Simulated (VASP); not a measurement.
Mn, 2 atoms in the cell. The structure is cubic, space group Fd-3m (No. 227). The conventional cell has a = 5.145 Å, b = 5.145 Å, c = 5.145 Å, α = 90.00°, β = 90.00°, γ = 90.00°. Mn (site symmetry -43m) has 4 Mn at 2.23 Å within 2.9 Å. This isn't the form of Mn at room conditions, which is a 58-atom cubic cell.

| Item | Value |
| --- | --- |
| Program | VASP 6.6.1 |
| Task | single point |
| Functional | BLYP |
| Potentials or basis | VASP PAW PBE potentials, release 64 (Mn_pv) |
| Cutoff | 520 eV |
| k mesh | 12 × 12 × 12 |
| Occupations | fermi-dirac, width 0.05 eV |
| Spin | collinear spin, antiferromagnetic start |
| Starting moments | [-1.53, 1.53] μB |
| Dipole correction | no |
| Further INCAR settings | ALGO = Normal; EDIFF = 1e-07; NBANDS = 24 |

Potentials or basis: VASP PAW PBE potentials, release 64 (Mn_pv).

Launch:

```sh
$ cat potpaw_PBE.64/Mn_pv/POTCAR > POTCAR
$ mpirun -np 1 vasp_std > vasp.out
```

Hardware: 1 thread of Intel(R) Xeon(R) 6975P-C (Granite Rapids), on a shared host.

Task: Estimate the wall time of this run.

Result: Wall time 78 s on 1 thread of Intel(R) Xeon(R) 6975P-C (Granite Rapids), on a shared host, peak memory 0.22 GiB. Counts: scf iterations 16, k points 72.
